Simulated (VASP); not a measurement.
Here is a VASP 6.6.1 calculation.

The input INCAR:

```
SYSTEM = GaN
PREC = Accurate ; ENCUT = 600
EDIFF = 1E-7 ; ISMEAR = 0
SIGMA = 0.01 ; LREAL = .False.
LASPH = .True. ; NELM = 120
ALGO = Normal ; ISIF = 3
LWAVE = .False. ; LCHARG = .False.
IBRION = 2 ; NSW = 80
EDIFFG = -0.001 ; PSTRESS = 200.0
GGA_COMPAT = .False. ; NELMIN = 4
```

Contents of KPOINTS:

```
Automatic mesh
0
Gamma
  12 12 12
  0 0 0
```

The input POSCAR:

```
GaN
1.0
    0.0000000000      2.1671959118      2.1671959118
    2.1671959118      0.0000000000      2.1671959118
    2.1671959118      2.1671959118      0.0000000000
Ga N
1 1
Direct
    0.0000000000      0.0000000000      0.0000000000
    0.7500000000      0.7500000000      0.7500000000
```

Potentials or basis: VASP PAW LDA potentials, release 64 (Ga_d, N).

Command:

```bash
$ cat potpaw_LDA.64/Ga_d/POTCAR potpaw_LDA.64/N/POTCAR > POTCAR
$ mpirun -np 1 vasp_std > vasp.out
```

Problem. Predict the relaxed cell.

Solution. a = 3.070 Å, b = 3.070 Å, c = 3.070 Å, α = 60.00°, β = 60.00°, γ = 60.00°.

Problem. What does it give for the relaxed volume?

Solution. 10.23 Å³/atom.

Problem. Predict the band gap on the k mesh.

Solution. 2.48 eV.

Problem. What does it give for the space group after relaxing (to 0.1 Å)?

Solution. F-43m (No. 216).

The path:
| step | energy change (eV) | largest force (eV/Å) | pressure (GPa) | volume (Å³) |
| --- | --- | --- | --- | --- |
| 1 | 0.0000 | 0.0000 | 21.35 | 20.36 |
| 2 | -0.0310 | 0.0000 | 17.89 | 20.61 |
| 3 | -0.0127 | 0.0000 | 20.16 | 20.46 |
| 4 | -0.0141 | 0.0000 | 19.82 | 20.47 |
| 5 | -0.0134 | 0.0000 | 19.93 | 20.46 |
| 6 | -0.0131 | 0.0000 | 19.94 | 20.46 |
| 7 | -0.0119 | 0.0000 | 20.10 | 20.45 |
| 8 | -0.0127 | 0.0000 | 19.99 | 20.46 |

Caveat: the cell is relaxed towards a set pressure, so the run minimises the enthalpy, not the energy.

Cost: the LDA cell relaxation behind this (2 atoms in its input) needed 59 s (wall time) on one MPI rank of Intel Xeon 8481C. The host was shared with other jobs, which can slow a run.
